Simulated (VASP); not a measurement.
# Al (Fm-3m) in VASP: single point with r2SCAN

Aim: the single point of Al with r2SCAN.

Program: VASP 6.6.1. These are calculated values, not measurements. Logs are shortened: lines on timing, memory, paths and dates and some standing lists are left out, and cuts for length are marked.

### Step 1. The cell of the first run

The structure is cubic, space group Fm-3m (No. 225). The conventional cell has a = 4.015 Å, b = 4.015 Å, c = 4.015 Å, α = 90.00°, β = 90.00°, γ = 90.00°. Within 3.7 Å of Al (site symmetry m-3m) lie 12 Al at 2.84 Å.

### Step 2. Single point, r2SCAN (16.18 Å³/atom)

File POSCAR:

```
Al
1.0
    0.0000000000      2.0073303554      2.0073303554
    2.0073303554      0.0000000000      2.0073303554
    2.0073303554      2.0073303554      0.0000000000
Al
1
Direct
    0.0000000000      0.0000000000      0.0000000000
```

File INCAR.step1:

```
SYSTEM = Al
PREC = Accurate ; ENCUT = 550
ISMEAR = 0 ; SIGMA = 0.05
LREAL = .FALSE. ; LASPH = .TRUE.
NELM = 120 ; NBANDS = 8
GGA = PE ; ALGO = Normal
EDIFF = 1E-5 ; LWAVE = .TRUE.
LCHARG = .FALSE. ; GGA_COMPAT = .FALSE.
```

File INCAR.step2:

```
SYSTEM = Al
PREC = Accurate ; ENCUT = 550
EDIFF = 1E-6 ; ISMEAR = 0
SIGMA = 0.05 ; LREAL = .FALSE.
LASPH = .TRUE. ; NELM = 120
ALGO = Normal ; ISIF = 2
LWAVE = .FALSE. ; LCHARG = .FALSE.
METAGGA = R2SCAN ; LMIXTAU = .TRUE.
NBANDS = 8 ; ISTART = 1
GGA_COMPAT = .FALSE.
```

File KPOINTS:

```
Automatic mesh
0
G
  18 18 18
  0 0 0
```

Potentials or basis: VASP PAW PBE potentials, release 64 (Al).

Run with:

```console
$ cat potpaw_PBE.64/Al/POTCAR > POTCAR
$ cp INCAR.step1 INCAR
$ mpirun -np 1 vasp_std > vasp.out
$ cp INCAR.step2 INCAR
$ mpirun -np 1 vasp_std > vasp.out
```

OUTCAR:

```text
SYSTEM = Al
   PREC = Accurate
   ENCUT = 550
   EDIFF = 1E-6
   ISMEAR = 0
   LREAL = .FALSE.
   LASPH = .TRUE.
   NELM = 120
   ISIF = 2
   METAGGA = R2SCAN
   ISTART = 1

 ion  position               nearest neighbor table
   1  0.000  0.000  0.000-

  LATTYP: Found a face centered cubic cell.
 ALAT       =     4.0146607108

  Lattice vectors:

 A1 = (   0.0000000000,   2.0073303554,   2.0073303554)
 A2 = (   2.0073303554,   0.0000000000,   2.0073303554)
 A3 = (   2.0073303554,   2.0073303554,   0.0000000000)

Analysis of symmetry for initial positions (statically):
=====================================================================
 Subroutine PRICEL returns:
 Original cell was already a primitive cell.

 Routine SETGRP: Setting up the symmetry group for a
 face centered cubic supercell.

 Subroutine GETGRP returns: Found 48 space group operations
 (whereof 48 operations were pure point group operations)
 out of a pool of 48 trial point group operations.

The static configuration has the point symmetry O_h .

Analysis of symmetry for dynamics (positions and initial velocities):
=====================================================================
 Subroutine PRICEL returns:
 Original cell was already a primitive cell.

 Routine SETGRP: Setting up the symmetry group for a
 face centered cubic supercell.

 Subroutine GETGRP returns: Found 48 space group operations
 (whereof 48 operations were pure point group operations)
 out of a pool of 48 trial point group operations.

The dynamic configuration has the point symmetry O_h .

 Subroutine INISYM returns: Found 48 space group operations
 (whereof 48 operations are pure point group operations),
 and found     1 'primitive' translations

----------------------------------------------------------------------------------------

                                     Primitive cell

  volume of cell :      16.1766

  direct lattice vectors                    reciprocal lattice vectors
     0.000000000  2.007330355  2.007330355    -0.249087052  0.249087052  0.249087052
     2.007330355  0.000000000  2.007330355     0.249087052 -0.249087052  0.249087052
     2.007330355  2.007330355  0.000000000     0.249087052  0.249087052 -0.249087052

  length of vectors
     2.838793813  2.838793813  2.838793813     0.431431429  0.431431429  0.431431429

  position of ions in fractional coordinates (direct lattice)
     0.000000000  0.000000000  0.000000000

  ion indices of the primitive-cell ions
   primitive index   ion index
                 1           1

----------------------------------------------------------------------------------------

 KPOINTS: Automatic mesh

Automatic generation of k-mesh.
 Grid dimensions read from file:
 generate k-points for:   18   18   18

 Generating k-lattice:

  Cartesian coordinates                     Fractional coordinates (reciprocal lattice)
    -0.013838170  0.013838170  0.013838170     0.055555556  0.000000000  0.000000000
     0.013838170 -0.013838170  0.013838170     0.000000000  0.055555556  0.000000000
     0.013838170  0.013838170 -0.013838170     0.000000000  0.000000000  0.055555556

  Length of vectors
     0.023968413  0.023968413  0.023968413

  Shift w.r.t. Gamma in fractional coordinates (k-lattice)
     0.000000000  0.000000000  0.000000000

 Subroutine IBZKPT returns following result:
 ===========================================

 Found    195 irreducible k-points:

 Following reciprocal coordinates:
            Coordinates               Weight
  0.000000  0.000000  0.000000      1.000000
  0.055556  0.000000  0.000000      8.000000
  0.111111  0.000000  0.000000      8.000000
  0.166667  0.000000  0.000000      8.000000
  0.222222  0.000000  0.000000      8.000000
  0.277778  0.000000  0.000000      8.000000
[... 16 lines left out ...]
 -0.277778  0.055556  0.000000     24.000000
 -0.222222  0.055556  0.000000     24.000000
 [... further k-points ...]
   k-points           NKPTS =    195   k-points in BZ     NKDIM =    195   number of bands    NBANDS=      8
   number of dos      NEDOS =    301   number of ions     NIONS =      1
   total plane-waves  NPLWV =  13824
   dimension x,y,z NGX =    24 NGY =   24 NGZ =   24
   dimension x,y,z NGXF=    48 NGYF=   48 NGZF=   48
   ions per type =               1
   NGX,Y,Z   is equivalent  to a cutoff of  14.05, 14.05, 14.05 a.u.
   NGXF,Y,Z  is equivalent  to a cutoff of  28.11, 28.11, 28.11 a.u.
 SYSTEM =  Al
   PREC   = accura    normal or accurate (medium, high low for compatibility)
   ISTART =      1    job   : 0-new  1-cont  2-samecut
   ICHARG =      0    charge: 1-file 2-atom 10-const
   ISPIN  =      1    spin polarized calculation?
   LNONCOLLINEAR =      F non collinear calculations
   LSORBIT =      F    spin-orbit coupling
   LASPH  =      T    aspherical Exc in radial PAW
   ENCUT  =  550.0 eV  40.42 Ry    6.36 a.u.   5.43  5.43  5.43*2*pi/ulx,y,z
   NELM   =    120;   NELMIN=  2; NELMDL=  0     # of ELM steps
   EDIFF  = 0.1E-05   stopping-criterion for ELM
   LREAL  =      F    real-space projection
   EDIFFG = 0.1E-04   stopping-criterion for IOM
   NSW    =      0    number of steps for IOM
   IBRION =     -1    ionic relax: 0-MD 1-quasi-New 2-CG
   NFREE  =      0    steps in history (QN), initial steepest desc. (CG)
   ISIF   =      2    stress and relaxation
   ISYM   =      2    0-nonsym 1-usesym 2-fastsym
   POTIM  = 0.5000    time-step for ionic-motion
   TEBEG  =    0.0;   TEEND  =   0.0 temperature during run
   PSTRESS=    0.0 pullay stress
   NELECT =       3.0000    total number of electrons
   NUPDOWN=      -1.0000    fix difference up-down
   EMIN   =  10.00;   EMAX   =-10.00  energy-range for DOS
   EFERMI =   0.00;   METHOD = LEGACY
   ISMEAR =     0;   SIGMA  =   0.05  broadening in eV -4-tet -1-fermi 0-gaus
   EFERMI_NEDOS =   21; number of points for ismear=-14 and -15
   IALGO  =     38    algorithm
   IMIX   =      4    mixing-type and parameters
     AMIX     =   0.40;   BMIX     =  1.00
     AMIX_MAG =   1.60;   BMIX_MAG =  1.00
  volume/ion in A,a.u.               =      16.18       109.16
  Fermi-wavevector in a.u.,A,eV,Ry     =   0.933583  1.764217 11.858535  0.871578
  Thomas-Fermi vector in A             =   2.060300
   LORBIT       =      0    0 simple, 1 ext, 2 COOP (PROOUT), +10 PAW based schemes
   METAGGA = R2SCAN    functional components
   LHFCALC =     F    Hartree Fock is set to
   AEXX    =    0.0000 exact exchange contribution
   IVDW    =     0    specifies the selected vdW correction
   LEPSILON=     F    determine dielectric tensor
   LRPA    =     F    only Hartree local field effects (RPA)
 non-spin polarized calculation
 Gauss-broadening in eV      SIGMA  =   0.05
  energy-cutoff  :      550.00
  volume of cell :       16.18
 maximum number of plane-waves:       495
 NGX is ok and might be reduce to    24

 number of electron       3.0000000 magnetization

 Free energy of the ion-electron system (eV)
  ---------------------------------------------------
  ext. energy  EPLUGINS =         0.00000000
  ---------------------------------------------------
  free energy    TOTEN  =        -6.73394211 eV

  energy without entropy =       -6.73304712  energy(sigma->0) =       -6.73349462

 E-fermi :   8.2163     XC(G=0): -10.9796

 val. band max:        8.2113456277   @ k =  -0.4444   0.3333   0.1111
 cond. band min:       8.2201804298   @ k =  -0.2222   0.3889   0.1667
 fundamental gap:      0.0088348022
 Fermi energy:         8.2162790077

 k-point     1 :       0.0000    0.0000    0.0000
  band No.  band energies     occupation
      1      -3.7542      2.00000
      2      21.6586      0.00000
      3      21.6586      0.00000
      4      21.6586      0.00000
      5      23.7197      0.00000
      6      23.7197      0.00000
      7      23.7197      0.00000
      8      25.7306      0.00000

 k-point     2 :       0.0556    0.0000    0.0000
  band No.  band energies     occupation
      1      -3.6639      2.00000
      2      20.1213      0.00000
      3      21.3904      0.00000
      4      21.3904      0.00000
      5      24.1317      0.00000
      6      24.1317      0.00000
      7      24.2033      0.00000
      8      26.7193      0.00000

 k-point     3 :       0.1111    0.0000    0.0000
  band No.  band energies     occupation
      1      -3.3932      2.00000
      2      17.7560      0.00000
      3      20.9006      0.00000
      4      20.9006      0.00000
      5      24.1987      0.00000
      6      25.0295      0.00000
      7      25.0295      0.00000
      8      27.4145      0.00000

 k-point     4 :       0.1667    0.0000    0.0000
  band No.  band energies     occupation
      1      -2.9431      2.00000
      2      15.3604      0.00000
      3      20.4520      0.00000
      4      20.4520      0.00000
      5      23.9967      0.00000
      6      25.6612      0.00000
      7      25.6612      0.00000
      8      26.7110      0.00000

 k-point     5 :       0.2222    0.0000    0.0000
  band No.  band energies     occupation
      1      -2.3154      2.00000
      2      13.0428      0.00000
      3      20.1160      0.00000
      4      20.1160      0.00000
      5      23.7972      0.00000
      6      24.7087      0.00000
      7      24.7087      0.00000
      8      27.8223      0.00000
[... 177 lines left out ...]
 k-point    22 :      -0.3333    0.0556    0.0000
  band No.  band energies     occupation
      1      -0.0964      2.00000
      2       8.1768      1.73559
      3      18.0627      0.00000
      4      21.0805      0.00000
      5      21.2875      0.00000
      6      22.7632      0.00000
      7      24.4203      0.00000
      8      27.5054      0.00000

 k-point    23 :      -0.2778    0.0556    0.0000
  band No.  band energies     occupation
      1      -1.1274      2.00000
      2      10.1994      0.00000
      3      18.0834      0.00000
      4      21.1718      0.00000
      5      22.1362      0.00000
      6      23.6776      0.00000
      7      24.3853      0.00000
      8      28.3566      0.00000

 k-point    24 :      -0.2222    0.0556    0.0000
  band No.  band energies     occupation
      1      -1.9877      2.00000
      2      12.3537      0.00000
      3      18.2573      0.00000
      4      21.3096      0.00000
      5      23.2094      0.00000
      6      24.3402      0.00000
      7      24.8458      0.00000
      8      27.1715      0.00000

 [... further k-points ...]
[... 5 lines left out ...]
  --------------------------------------------------------------------------------------
  -------------------------------------------------------------------------------------
  Total       -0.1852577     -0.1852577     -0.1852577     -0.0000000     -0.0000000      0.0000000
  in kB      -18.3484934    -18.3484934    -18.3484934     -0.0000000     -0.0000000      0.0000000
  external PRESSURE =     -18.3484934 kB  Pullay stress =       0.0000000 kB

 VOLUME and BASIS-vectors are now :
 -----------------------------------------------------------------------------
  energy-cutoff  :      550.00
  volume of cell :       16.18
      direct lattice vectors                 reciprocal lattice vectors
     0.000000000  2.007330355  2.007330355    -0.249087052  0.249087052  0.249087052
     2.007330355  0.000000000  2.007330355     0.249087052 -0.249087052  0.249087052
     2.007330355  2.007330355  0.000000000     0.249087052  0.249087052 -0.249087052

 POSITION                                       TOTAL-FORCE (eV/Angst)
 -----------------------------------------------------------------------------------
      0.00000      0.00000      0.00000         0.000000      0.000000      0.000000
 -----------------------------------------------------------------------------------
    total drift:                               -0.000000      0.000000      0.000000

  FREE ENERGIE OF THE ION-ELECTRON SYSTEM (eV)
  ---------------------------------------------------
  free  energy   TOTEN  =        -6.7339421113 eV

  energy  without entropy=       -6.7330471209  energy(sigma->0) =       -6.73349462
```

Run time: 60 s. Hardware: 1 thread of Intel Xeon (Emerald Rapids), shared host; peak memory 0.15 GiB.

Results:

```yaml
Free_energy: -6.7339 eV
Pressure: -1.8 GPa
Band_gap_on_the_k_mesh: zero (an odd number of electrons rules out a gap without spin polarisation)
```

Levels at points of the mesh, in eV from the Fermi level:
```
           k point  band 1  band 2  band 3  band 4  band 5
(0.00, 0.00, 0.00)  -11.97   13.44   13.44   13.44   15.50
(0.50, 0.00, 0.00)   -5.07   -4.55   12.18   12.18   12.55
(0.50, 0.50, 0.00)   -3.20   -1.65    5.48    6.11    6.11
```

Caveat: the PAW data sets were made with another functional, which shifts forces and pressure a little.
